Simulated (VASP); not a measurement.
Na3H, 4 atoms in the cell. It takes space group P6/mmm (No. 191, hexagonal). The conventional cell has a = 6.163 Å, b = 6.163 Å, c = 3.593 Å, α = 90.00°, β = 90.00°, γ = 120.00°. Within 4.1 Å of Na (site symmetry mmm) lie 6 Na at 3.08 to 3.59 Å and 2 H at 3.08 Å. Within 4.1 Å of H (site symmetry 6/mmm) lie 6 Na at 3.08 Å and 2 H at 3.59 Å. The cell was generated, and may not be a known phase.

- Program: VASP 6.6.1
- Task: relaxation of cell and atoms
- Functional: PBE
- Potentials or basis: VASP PAW PBE potentials, release 64 (Na_pv, H)
- Cutoff: 600 eV
- k mesh: 12 × 12 × 14
- Occupations: gaussian, width 0.1 eV
- Spin: no spin polarisation
- Dipole correction: no
- Further INCAR settings: ALGO = Normal; EDIFF = 1e-07; IBRION = 2; EDIFFG = -0.01; NSW = 100; ISIF = 3

Potentials or basis: VASP PAW PBE potentials, release 64 (Na_pv, H).

Run with:

```console
$ cat potpaw_PBE.64/Na_pv/POTCAR potpaw_PBE.64/H/POTCAR > POTCAR
$ mpirun -np 1 vasp_std > vasp.out
```

Hardware: 1 thread of Intel Xeon 8259CL, on a shared host.

**Question.** How long does it take, and how much memory?

**Answer.** It took 25 min on 1 thread of Intel Xeon 8259CL (shared host), peak memory 0.46 GiB. Counts: scf iterations 48, k points 152, ion steps 6.
